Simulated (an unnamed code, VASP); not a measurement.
CaB6: VASP beside the unnamed code

```
Ca B
1.0
     5.64756    0.00000    0.00000
    -2.82378    4.89093    0.00000
     0.00000    0.00000    4.62450
Ca B
1 6
Direct
  0.00000 0.00000 0.50000
  0.76644 0.23356 0.50000
  0.76644 0.53288 0.50000
  0.46712 0.23356 0.50000
  0.23356 0.76644 0.50000
  0.23356 0.46712 0.50000
  0.53288 0.76644 0.50000
```

Alike in both runs: functional PBE; k mesh 4 × 4 × 5; occupations gaussian, width 0.2 eV; no spin polarisation.

The unnamed code relaxed the structure, and its values are those at the end. VASP's run is a single point on that final structure, the one shown.

|  | VASP | unnamed code |
| --- | --- | --- |
| version | VASP 6.6.1 | unnamed code |
| potentials or method | VASP PAW PBE potentials, release 64 (Ca_sv, B) | scalar-relativistic, plane waves, PAW |
| plane-wave cutoff (eV) | 500 | 420 |
| valence electrons in the cell | 28 | 28 |

|  | VASP | unnamed code | unnamed code less VASP |
| --- | --- | --- | --- |
| gap on the k mesh at the Fermi level (eV) | none | none | - |
| pressure (GPa) | 0.2 | 0.1 | -0.10 |
| rms of the force components (eV/Å) | 0.003 | 0.000 | -0.0028 |

A gap of «none» marks a metal or a gap that the smearing closes.

Run times:

- unnamed code: 13 s of wall time on 1 thread of an Intel Xeon at 2.3 GHz, started by `dft run input.yaml --threads 1 --pin off --max-ram 2560MiB --backend cpu --events-out ev --progress --plain --runs-dir out`.

Each time is that of a single run on a shared host, so it is rough. The unnamed code's time covers its whole relaxation, of 11 steps. The unnamed code was a development build.
